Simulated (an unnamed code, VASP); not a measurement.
This is a calculation of AlP for VASP 6.6.1.

POSCAR

```
AlP
1.0
    0.0000000000      2.7789547475      2.7789547475
    2.7789547475      0.0000000000      2.7789547475
    2.7789547475      2.7789547475      0.0000000000
P Al
1 1
Direct
    0.7500000000      0.7500000000      0.7500000000
    0.0000000000      0.0000000000      0.0000000000
```

Contents of INCAR.step1:

```
SYSTEM = AlP
PREC = Accurate ; ENCUT = 550
ISMEAR = -1 ; SIGMA = 0.05
LREAL = .False. ; LASPH = .True.
NELM = 120 ; NBANDS = 11
GGA = PE ; ALGO = Normal
EDIFF = 1E-5 ; LWAVE = .True.
LCHARG = .False. ; GGA_COMPAT = .False.
```

INCAR.step2

```
SYSTEM = AlP
PREC = Accurate ; ENCUT = 550
EDIFF = 1E-6 ; ISMEAR = -1
SIGMA = 0.05 ; LREAL = .False.
LASPH = .True. ; NELM = 120
ALGO = Normal ; ISIF = 2
LWAVE = .False. ; LCHARG = .True.
METAGGA = R2SCAN ; LMIXTAU = .True.
LELF = .True. ; LVHAR = .True.
NBANDS = 11 ; ISTART = 1
GGA_COMPAT = .False.
```

The input KPOINTS:

```
Automatic mesh
0
Gamma
  8 8 8
  0 0 0
```

Potentials or basis: VASP PAW PBE potentials, release 64 (P, Al).

Command:

```bash
$ cat potpaw_PBE.64/P/POTCAR potpaw_PBE.64/Al/POTCAR > POTCAR
$ cp INCAR.step1 INCAR
$ mpirun -np 1 vasp_std > vasp.out
$ cp INCAR.step2 INCAR
$ mpirun -np 1 vasp_std > vasp.out
```

**Question.** Set up the same calculation for the unnamed code. Potentials there: unnamed-code PAW.

**Answer.** As run (the cutoff follows the program's own potentials):

File input.yaml:

```yaml
crystal:
  lattice:
    - [0.0, 2.7789547475, 2.7789547475]
    - [2.7789547475, 0.0, 2.7789547475]
    - [2.7789547475, 2.7789547475, 0.0]
  atoms:
    - { symbol: P, position: [0.75, 0.75, 0.75] }
    - { symbol: Al, position: [0.0, 0.0, 0.0] }
hamiltonian:
  xc: r2scan
  pseudopotentials: { kind: paw }
kpoints:
  mp_grid: { grid: [8, 8, 8] }
scf:
  occupations: { method: fermi_dirac, width: 0.05 }
output:
  forces: true
  stress: true
  eigenvalues: true
```

Potentials or basis: unnamed-code PAW.

The run is started by

```console
$ dft run input.yaml --threads 2 --pin off --max-ram 5632MiB --backend cpu --events-out ev --progress --plain --runs-dir out
```

Both were run:

|  | VASP | unnamed code | unnamed code less VASP |
| --- | --- | --- | --- |
| gap on the k mesh at the Fermi level (eV) | 2.00 | 2.00 | -0.003 |
| least direct gap on the mesh (eV) | 3.52 | 3.52 | 0.000 |
| pressure (GPa) | -3.8 | -3.6 | +0.28 |

VASP's potentials were made for PBE, not for r2SCAN.

How long it took:

|  | VASP | unnamed code |
| --- | --- | --- |
| wall time | not given | 2.2 s |
| run on | 1 core | 2 threads |
| processor | Intel Xeon 8259CL | AMD EPYC 7R43 (Zen 3) |
| launch command | `mpirun -np 1 vasp_std > vasp.out` | `dft run input.yaml --threads 2 --pin off --max-ram 5632MiB --backend cpu --events-out ev --progress --plain --runs-dir out` |

Each run was timed once on a host shared with other jobs, which can slow it. A run may also have computed things that aren't shown. The unnamed code was a development build. These times show the scale of the cost.
